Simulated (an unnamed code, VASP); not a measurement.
# One calculation of NbAl2F3, two programs

```
CELL_PARAMETERS angstrom
-2.60879 2.60879 3.62663
2.60879 -2.60879 3.62663
2.60879 2.60879 -3.62663
ATOMIC_POSITIONS crystal
Al 0.75000 0.25000 0.50000
Al 0.25000 0.75000 0.50000
Nb 0.00000 0.00000 0.00000
F 0.20136 0.20136 0.00000
F 0.79864 0.79864 0.00000
F 0.50000 0.50000 0.00000
```

Alike in both runs: task single point; functional PBE; k mesh 6 × 6 × 6; occupations gaussian, width 0.1 eV; no spin polarisation.

```csv
,VASP,unnamed code
version,VASP 6.6.1,unnamed code
potentials or method,"VASP PAW PBE potentials, release 64 (Al, Nb_sv, F)","scalar-relativistic, plane waves, PAW"
plane-wave cutoff (eV),520,420
valence electrons in the cell,40,40
```

The unnamed code gave:

```
gap on the k mesh at the Fermi level (eV) : none
rms of the force components (eV/Å)        : 12.430
```

What did VASP give for the same quantities?

gap on the k mesh at the Fermi level (eV): none; rms of the force components (eV/Å): 12.255.

Atom by atom the forces differ by 0.174 eV/Å (rms over components). A gap of «none» marks a metal or a gap that the smearing closes. The functional is the same, so the differences come from potentials, cutoffs and numerics.

Time and hardware:

|  | VASP | unnamed code |
| --- | --- | --- |
| wall time | not given | 5.5 s |
| run on | 1 core | 1 thread |
| processor | virtual AMD Turin | Arm Neoverse V1 |
| launch command | `mpirun -np 1 vasp_std > vasp.out` | `dft run input.yaml --threads 1 --pin off --max-ram 2560MiB --backend cpu --events-out ev --progress --plain --runs-dir out` |

Each run was timed once on a shared host, so it is rough. A time includes anything else that the run computed. The unnamed code was a development build.
